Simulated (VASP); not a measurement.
Write the native input for VASP 6.6.1 that does the following.

| Property | Result |
| --- | --- |
| Task | relaxation of cell and atoms |
| Functional | PBEsol |
| Potentials or basis | VASP PAW PBE potentials, release 64 (Co, O) |
| Cutoff | 600 eV |
| k mesh | 12 × 12 × 12 |
| Occupations | fermi-dirac, width 0.05 eV |
| Spin | collinear spin, ferromagnetic start |
| Starting moments | [2.0, 0.0] μB |
| Dipole correction | no |
| Further INCAR settings | ALGO = Normal; EDIFF = 1e-06; IBRION = 2; EDIFFG = -0.01; NSW = 60; ISIF = 3 |

The structure of CoO lies in POSCAR:

```
CoO
1.0
   -1.5080000000      1.5080000000      2.1072475377
    1.5080000000     -1.5080000000      2.1072475377
    1.5080000000      1.5080000000     -2.1072475377
Co O
1 1
Direct
    0.0000000000      0.0000000000      0.0000000000
    0.5000000000      0.5000000000      0.0000000000
```

The input as run:

INCAR

```
SYSTEM = CoO
PREC = Accurate
ENCUT = 600
EDIFF = 1E-6
ISMEAR = -1
SIGMA = 0.05
LREAL = .False.
LASPH = .True.
NELM = 150
ALGO = Normal
ISIF = 3
LWAVE = .False.
LCHARG = .False.
ISPIN = 2
MAGMOM = 2 0
LORBIT = 11
LMAXMIX = 4
GGA = PS
IBRION = 2
NSW = 60
EDIFFG = -0.01
```

KPOINTS

```
regular mesh
0
Gamma
  12 12 12
  0 0 0
```

Potentials or basis: VASP PAW PBE potentials, release 64 (Co, O).

The run is started by

```sh
$ cat potpaw_PBE.64/Co/POTCAR potpaw_PBE.64/O/POTCAR > POTCAR
$ mpirun -np 1 vasp_std > vasp.out
```

Results of the run:

- Relaxed volume: 8.98 Å³/atom
- Relaxed cell: a = 2.937 Å, b = 2.937 Å, c = 2.937 Å, α = 119.84°, β = 119.84°, γ = 90.29°
- Space group after relaxing (to 0.1 Å): Fm-3m (No. 225)
- Energy gained by relaxing: 18.6 meV/atom
- Ionic steps: 6
- Pressure after relaxing: 0.0 GPa
- Net moment: 2.64 μB per cell
- Site moments: Co +2.35; O +0.25 μB
- Valence electrons inside the program's atomic spheres: Co 7.95; O 4.98

Caveat: the PAW data sets were made with another functional, which shifts forces and pressure a little; a cell with one magnetic atom can't hold antiferromagnetic order, which such compounds often take.

Run time: 110 s on 1 thread of Intel(R) Xeon(R) 6975P-C (Granite Rapids), with other jobs on the host, peak memory 0.22 GiB.
